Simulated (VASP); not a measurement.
# SnI2 (Fm-3m) in VASP: G0W0 quasiparticle levels with LDA

Aim: the G0W0 quasiparticle levels of SnI2 with LDA.

All numbers are computed with VASP 6.6.1; they aren't measurements. Logs are shortened: lines on timing, memory, paths and dates and some standing lists are left out, and cuts for length are marked.

**1. The cell of the first run**

Symmetry: Fm-3m, No. 225, cubic system. Conventional cell: a = 7.829 Å, b = 7.829 Å, c = 7.829 Å, α = 90.00°, β = 90.00°, γ = 90.00°. Within 4.5 Å of Sn (site symmetry m-3m) lie 8 I at 3.39 Å. Within 4.5 Å of I (site symmetry -43m) lie 4 Sn at 3.39 Å and 6 I at 3.91 Å.

**2. G0W0 quasiparticle levels, LDA**

Contents of POSCAR:

```
SnI2
1.0
    0.0000000000      3.9144019952      3.9144019952
    3.9144019952      0.0000000000      3.9144019952
    3.9144019952      3.9144019952      0.0000000000
Sn I
1 2
Direct
    0.0000000000      0.0000000000      0.0000000000
    0.2500000000      0.2500000000      0.2500000000
    0.7500000000      0.7500000000      0.7500000000
```

Contents of INCAR.step1:

```
SYSTEM = SnI2
  ALGO = Normal
  EDIFF = 1E-8
  ENCUT = 500
  GGA = CA
  ISMEAR = 0
  LASPH = .True.
  LCHARG = .False.
  LREAL = .False.
  LWAVE = .True.
  NELM = 60
  PREC = Accurate
  SIGMA = 0.01
```

Contents of INCAR.step2:

```
SYSTEM = SnI2
  ALGO = Exact
  EDIFF = 1E-8
  ENCUT = 500
  GGA = CA
  ISMEAR = 0
  ISTART = 1
  LASPH = .True.
  LCHARG = .False.
  LOPTICS = .True.
  LREAL = .False.
  LWAVE = .True.
  NBANDS = 173
  NELM = 1
  PREC = Accurate
  SIGMA = 0.01
```

Contents of INCAR.step3:

```
SYSTEM = SnI2
  ALGO = EVGW0
  EDIFF = 1E-8
  ENCUT = 500
  ENCUTGW = 200.0
  GGA = CA
  ISMEAR = 0
  ISTART = 1
  LASPH = .True.
  LCHARG = .False.
  LREAL = .False.
  LWAVE = .False.
  NBANDS = 173
  NBANDSGW = 22
  NELMGW = 1
  NOMEGA = 48
  PREC = Accurate
  PRECFOCK = Fast
  SIGMA = 0.01
```

Contents of KPOINTS:

```
k-points
0
Gamma
  2 2 2
  0 0 0
```

Potentials or basis: VASP PAW LDA potentials, release 64 (Sn_d_GW, I_GW).

On the command line:

```sh
$ cat potpaw_LDA.64/Sn_d_GW/POTCAR potpaw_LDA.64/I_GW/POTCAR > POTCAR
$ cp INCAR.step1 INCAR
$ mpirun -np 1 vasp_std > vasp.out
$ cp INCAR.step2 INCAR
$ mpirun -np 1 vasp_std > vasp.out
$ cp INCAR.step3 INCAR
$ mpirun -np 1 vasp_std > vasp.out
```

OUTCAR:

```text
SYSTEM = SnI2
   EDIFF = 1E-8
   ENCUT = 500
   ENCUTGW = 200.0
   GGA = CA
   ISMEAR = 0
   ISTART = 1
   LASPH = .True.
   LREAL = .False.
   NELMGW = 1
   PREC = Accurate
   PRECFOCK = Fast

 ion  position               nearest neighbor table
   1  0.000  0.000  0.000-
   2  0.250  0.250  0.250-
   3  0.750  0.750  0.750-

  LATTYP: Found a face centered cubic cell.
 ALAT       =     7.8288039904

  Lattice vectors:

 A1 = (   0.0000000000,   3.9144019952,   3.9144019952)
 A2 = (   3.9144019952,   0.0000000000,   3.9144019952)
 A3 = (   3.9144019952,   3.9144019952,   0.0000000000)

Analysis of symmetry for initial positions (statically):
=====================================================================
 Subroutine PRICEL returns:
 Original cell was already a primitive cell.

 Routine SETGRP: Setting up the symmetry group for a
 face centered cubic supercell.

 Subroutine GETGRP returns: Found 48 space group operations
 (whereof 48 operations were pure point group operations)
 out of a pool of 48 trial point group operations.

The static configuration has the point symmetry O_h .

Analysis of symmetry for dynamics (positions and initial velocities):
=====================================================================
 Subroutine PRICEL returns:
 Original cell was already a primitive cell.

 Routine SETGRP: Setting up the symmetry group for a
 face centered cubic supercell.

 Subroutine GETGRP returns: Found 48 space group operations
 (whereof 48 operations were pure point group operations)
 out of a pool of 48 trial point group operations.

The dynamic configuration has the point symmetry O_h .

 Subroutine INISYM returns: Found 48 space group operations
 (whereof 48 operations are pure point group operations),
 and found     1 'primitive' translations

----------------------------------------------------------------------------------------

                                     Primitive cell

  volume of cell :     119.9572

  direct lattice vectors                    reciprocal lattice vectors
     0.000000000  3.914401995  3.914401995    -0.127733432  0.127733432  0.127733432
     3.914401995  0.000000000  3.914401995     0.127733432 -0.127733432  0.127733432
     3.914401995  3.914401995  0.000000000     0.127733432  0.127733432 -0.127733432

  length of vectors
     5.535800390  5.535800390  5.535800390     0.221240794  0.221240794  0.221240794

  position of ions in fractional coordinates (direct lattice)
     0.000000000  0.000000000  0.000000000
     0.250000000  0.250000000  0.250000000
     0.750000000  0.750000000  0.750000000

  ion indices of the primitive-cell ions
   primitive index   ion index
                 1           1
                 2           2
                 3           3

----------------------------------------------------------------------------------------

 KPOINTS: k-points

Automatic generation of k-mesh.
 Grid dimensions read from file:
 generate k-points for:    2    2    2

 Generating k-lattice:

  Cartesian coordinates                     Fractional coordinates (reciprocal lattice)
    -0.063866716  0.063866716  0.063866716     0.500000000  0.000000000  0.000000000
     0.063866716 -0.063866716  0.063866716     0.000000000  0.500000000  0.000000000
     0.063866716  0.063866716 -0.063866716     0.000000000  0.000000000  0.500000000

  Length of vectors
     0.110620397  0.110620397  0.110620397

  Shift w.r.t. Gamma in fractional coordinates (k-lattice)
     0.000000000  0.000000000  0.000000000

 Subroutine IBZKPT returns following result:
 ===========================================

 Found      3 irreducible k-points:

 Following reciprocal coordinates:
            Coordinates               Weight
  0.000000  0.000000  0.000000      1.000000
  0.500000  0.000000  0.000000      4.000000
  0.500000  0.500000  0.000000      3.000000
   k-points           NKPTS =      3   k-points in BZ     NKDIM =      8   number of bands    NBANDS=    173
   number of dos      NEDOS =    301   number of ions     NIONS =      3
   total plane-waves  NPLWV =  64000
   dimension x,y,z NGX =    40 NGY =   40 NGZ =   40
   dimension x,y,z NGXF=    80 NGYF=   80 NGZF=   80
   ions per type =               1   2
   NGX,Y,Z   is equivalent  to a cutoff of  12.01, 12.01, 12.01 a.u.
   NGXF,Y,Z  is equivalent  to a cutoff of  24.02, 24.02, 24.02 a.u.
 SYSTEM =  SnI2
   PREC   = accura    normal or accurate (medium, high low for compatibility)
   ISTART =      1    job   : 0-new  1-cont  2-samecut
   ICHARG =      0    charge: 1-file 2-atom 10-const
   ISPIN  =      1    spin polarized calculation?
   LNONCOLLINEAR =      F non collinear calculations
   LSORBIT =      F    spin-orbit coupling
   LASPH  =      T    aspherical Exc in radial PAW
   ENCUT  =  500.0 eV  36.75 Ry    6.06 a.u.  10.09 10.09 10.09*2*pi/ulx,y,z
   NELM   =     60;   NELMIN=  2; NELMDL=  0     # of ELM steps
   EDIFF  = 0.1E-07   stopping-criterion for ELM
   LREAL  =      F    real-space projection
   EDIFFG = 0.1E-06   stopping-criterion for IOM
   NSW    =      0    number of steps for IOM
   IBRION =     -1    ionic relax: 0-MD 1-quasi-New 2-CG
   NFREE  =      0    steps in history (QN), initial steepest desc. (CG)
   ISIF   =      0    stress and relaxation
   ISYM   =      3    0-nonsym 1-usesym 2-fastsym
   POTIM  = 0.5000    time-step for ionic-motion
   TEBEG  =    0.0;   TEEND  =   0.0 temperature during run
   PSTRESS=    0.0 pullay stress
   NELECT =      28.0000    total number of electrons
   NUPDOWN=      -1.0000    fix difference up-down
   EMIN   =  10.00;   EMAX   =-10.00  energy-range for DOS
   EFERMI =   0.00;   METHOD = LEGACY
   ISMEAR =     0;   SIGMA  =   0.01  broadening in eV -4-tet -1-fermi 0-gaus
   EFERMI_NEDOS =   21; number of points for ismear=-14 and -15
   IALGO  =     38    algorithm
   IMIX   =      4    mixing-type and parameters
     AMIX     =   0.40;   BMIX     =  1.00
     AMIX_MAG =   1.60;   BMIX_MAG =  1.00
  volume/ion in A,a.u.               =      39.99       269.84
  Fermi-wavevector in a.u.,A,eV,Ry     =   1.007980  1.904807 13.823852  1.016024
  Thomas-Fermi vector in A             =   2.140819
   LORBIT       =      0    0 simple, 1 ext, 2 COOP (PROOUT), +10 PAW based schemes
   GGA     = CA    functional components
   LHFCALC =     T    Hartree Fock is set to
   PRECFOCK=fast      Normal, Fast or Accurate (Low or Medium for compatibility)
   ENCUT4O =  -1.0   cutoff for four orbital integrals eV
   NKREDX  =     1    reduce k-point grid by
   NKREDY  =     1    reduce k-point grid by
   NKREDZ  =     1    reduce k-point grid by
   AEXX    =    1.0000 exact exchange contribution
   HFSCREEN=    0.0000 screening length (either q_TF or 0.3 A-1)
   HFSCREENC=   0.0000 screening length for correlation (either q_TF or 0.3 A-1)
   ENCUTFOCK=  -1.0 apply spherical cutoff to Coloumb kernel
   IVDW    =     0    specifies the selected vdW correction
   LEPSILON=     F    determine dielectric tensor
   LRPA    =     F    only Hartree local field effects (RPA)
   LRPAFORCE           =     F    calculate RPA forces
   ENCUTGW             = 200.0    cutoff for response function in eV
   ENCUTGWSOFT         = 160.0    soft cutoff for Coulomb kernel in GW response function in eV
   ENCUTLF             =  -1.0    cutoff for local field effects
   NELMGW              =     1    number of iterations in solving QP/BSE equation
   NELMHF              =     1    number of iterations in the inner HF iteration
   NKREDLFX            =     1    NKREDLFY  =   1   NKREDLFZ  =   1
 non-spin polarized calculation
 Gauss-broadening in eV      SIGMA  =   0.01
  energy-cutoff  :      500.00
  volume of cell :      119.96
 maximum number of plane-waves:      3071
  NGX = 24; NGY = 24; NGZ = 24
   NGX = 21   NGY = 21   NGZ = 21
 maximum number of plane-waves:       778

 QP shifts <psi_nk| G(iteration)W_0 |psi_nk>: iteration 1
 for sc-GW calculations column KS-energies equals QP-energies in previous step
 and V_xc(KS)=  KS-energies - (<T + V_ion + V_H > + <T+V_H+V_ion>^1  + <V_x>^1)

 k-point   1 :       0.0000    0.0000    0.0000
  band No.  KS-energies  QP-energies   sigma(KS)   V_xc(KS)     V^pw_x(r,r')   Z            occupation Imag(sigma)

      1     -18.7287     -20.9281     -20.8018     -17.4574     -27.0550       0.6576       2.0000       0.2006
      2     -18.7287     -20.9281     -20.8018     -17.4574     -27.0550       0.6576       2.0000       0.2006
      3     -18.7287     -20.9281     -20.8018     -17.4574     -27.0550       0.6576       2.0000       0.2006
      4     -18.7287     -20.9281     -20.8018     -17.4574     -27.0550       0.6576       2.0000       0.2006
      5     -18.7287     -20.9281     -20.8018     -17.4574     -27.0550       0.6576       2.0000       0.2006
      6      -9.8769      -9.8606     -11.9197     -11.9461     -18.7793       0.6157       2.0000       1.3948
[... 14 lines left out ...]
     21      12.4643      12.8964      -8.0079      -8.5594      -3.0634       0.7836       0.0000      -0.6535
     22      12.4643      12.8964      -8.0079      -8.5594      -3.0634       0.7836       0.0000      -0.6535

 k-point   2 :       0.5000    0.0000    0.0000
  band No.  KS-energies  QP-energies   sigma(KS)   V_xc(KS)     V^pw_x(r,r')   Z            occupation Imag(sigma)

      1     -18.7287     -20.9556     -20.7995     -17.4575     -27.0545       0.6663       2.0000       0.1996
      2     -18.7287     -20.9556     -20.7995     -17.4575     -27.0545       0.6663       2.0000       0.1996
      3     -18.7287     -20.9556     -20.7995     -17.4575     -27.0545       0.6663       2.0000       0.1996
      4     -18.7287     -20.9556     -20.7995     -17.4575     -27.0545       0.6663       2.0000       0.1996
      5     -18.7287     -20.9556     -20.7995     -17.4575     -27.0545       0.6663       2.0000       0.1996
      6      -9.2024      -9.2125     -12.3722     -12.3563     -18.8527       0.6341       2.0000       1.1929
[... 14 lines left out ...]
     21      11.3732      11.8281      -8.2439      -8.8688      -3.5591       0.7280       0.0000      -0.2963
     22      12.1002      12.4801      -8.4962      -9.0194      -3.6790       0.7261       0.0000      -0.3069

 k-point   3 :       0.5000    0.5000    0.0000
  band No.  KS-energies  QP-energies   sigma(KS)   V_xc(KS)     V^pw_x(r,r')   Z            occupation Imag(sigma)

      1     -18.7307     -20.9207     -20.7886     -17.4553     -27.0621       0.6570       2.0000       0.2217
      2     -18.7281     -20.9777     -20.8033     -17.4581     -27.0526       0.6725       2.0000       0.1948
      3     -18.7281     -20.9777     -20.8033     -17.4581     -27.0526       0.6725       2.0000       0.1948
      4     -18.7281     -20.9777     -20.8033     -17.4581     -27.0526       0.6725       2.0000       0.1948
      5     -18.7281     -20.9777     -20.8033     -17.4581     -27.0526       0.6725       2.0000       0.1948
      6      -9.3231      -9.3530     -12.3688     -12.3212     -18.8872       0.6299       2.0000       1.2289
[... 14 lines left out ...]
     21      11.4434      11.6305      -7.3723      -7.6377      -2.3258       0.7048       0.0000      -0.3149
     22      11.6884      12.0788      -8.5507      -9.0653      -3.7965       0.7587       0.0000      -0.4045
```

Wall time 2.7 min (1 thread of Intel Xeon 6975P-C (Granite Rapids), shared host); peak memory 1.2 GiB.

What came out:

* Quasiparticle gap: 2.19 eV
* Least direct quasiparticle gap: 2.29 eV
* Band gap of the starting levels on the mesh: 1.52 eV
* Least direct gap of the starting levels on the mesh: 1.52 eV

Caveat: the k points lie up to 0.70 Å⁻¹ apart; bands, screening cutoff and mesh are small and nothing is extrapolated, so the quasiparticle values aren't converged; spin-orbit coupling is left out, which moves the levels of the heavy elements.
